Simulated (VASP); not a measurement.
AlSn3, 4 atoms in the cell. The structure is cubic, space group Pm-3m (No. 221). The conventional cell has a = 4.525 Å, b = 4.525 Å, c = 4.525 Å, α = 90.00°, β = 90.00°, γ = 90.00°. Within 4.2 Å of Al (site symmetry m-3m) lie 12 Sn at 3.20 Å. Within 4.2 Å of Sn (site symmetry 4/mmm) lie 4 Al at 3.20 Å and 8 Sn at 3.20 Å. 

```yaml
Program: VASP 6.6.1
Task: single point
Functional: r2SCAN
Potentials_or_basis: VASP PAW PBE potentials, release 64 (Al, Sn_d)
Cutoff: 550 eV
k_mesh: 8 × 8 × 8
Occupations: fermi-dirac, width 0.1 eV
Spin: no spin polarisation
Dipole_correction: no
Further_INCAR_settings: ALGO = Normal; EDIFF = 1e-06; NBANDS = 30
```

Potentials or basis: VASP PAW PBE potentials, release 64 (Al, Sn_d).

Launch:

```sh
$ cat potpaw_PBE.64/Al/POTCAR potpaw_PBE.64/Sn_d/POTCAR > POTCAR
$ cp INCAR.step1 INCAR
$ mpirun -np 1 vasp_std > vasp.out
$ cp INCAR.step2 INCAR
$ mpirun -np 1 vasp_std > vasp.out
```

Hardware: 1 thread of Intel Xeon 8481C, on a shared host.

Problem. How long does it take, and how much memory?

Solution. Wall time 4.7 min on 1 thread of Intel Xeon 8481C, on a shared host, peak memory 0.26 GiB. Counts: k points 35.
